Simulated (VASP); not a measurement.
A run of VASP 6.6.1 is set up as follows.

File INCAR:

```
  ALGO = Normal
  EDIFF = 1E-6
  ENCUT = 500
  GGA = PS
  GGA_COMPAT = F
  ISIF = 2
  ISMEAR = 1
  LASPH = T
  LCHARG = F
  LREAL = F
  LWAVE = F
  NBANDS = 28
  NELM = 120
  PREC = Accurate
  SIGMA = 0.1
```

File KPOINTS:

```
k-points
0
Gamma
  5 5 5
```

Contents of POSCAR:

```
NaGeTe3
1.0
    5.4146338135      0.0000000000      0.0000000000
    0.0000000000      5.4146338135      0.0000000000
    0.0000000000      0.0000000000      5.4146338135
Na Ge Te
1 1 3
Direct
    0.0000000000      0.0000000000      0.0000000000
    0.5000000000      0.5000000000      0.5000000000
    0.5000000000      0.5000000000      0.0000000000
    0.0000000000      0.5000000000      0.5000000000
    0.5000000000      0.0000000000      0.5000000000
```

Potentials or basis: VASP PAW PBE potentials, release 64 (Na_pv, Ge_d, Te).

The run is started by

```bash
$ cat potpaw_PBE.64/Na_pv/POTCAR potpaw_PBE.64/Ge_d/POTCAR potpaw_PBE.64/Te/POTCAR > POTCAR
$ mpirun -np 1 vasp_std > vasp.out
```

(1) Estimate the band gap on the k mesh.

(2) Predict the pressure.

Answers

(1) zero (an odd number of electrons rules out a gap without spin polarisation).

(2) 0.7 GPa.

Caveat: the PAW data sets were made with another functional, which shifts forces and pressure a little; spin-orbit coupling is left out, which moves the levels of the heavy elements; an odd number of electrons without spin polarisation forces a metal; a magnetic or distorted state may lie lower.

Cost: the PBEsol single point behind this (5 atoms in its input) took 34 s of wall time on one MPI rank of Intel Xeon 8481C. The host was shared, so the time is rough.
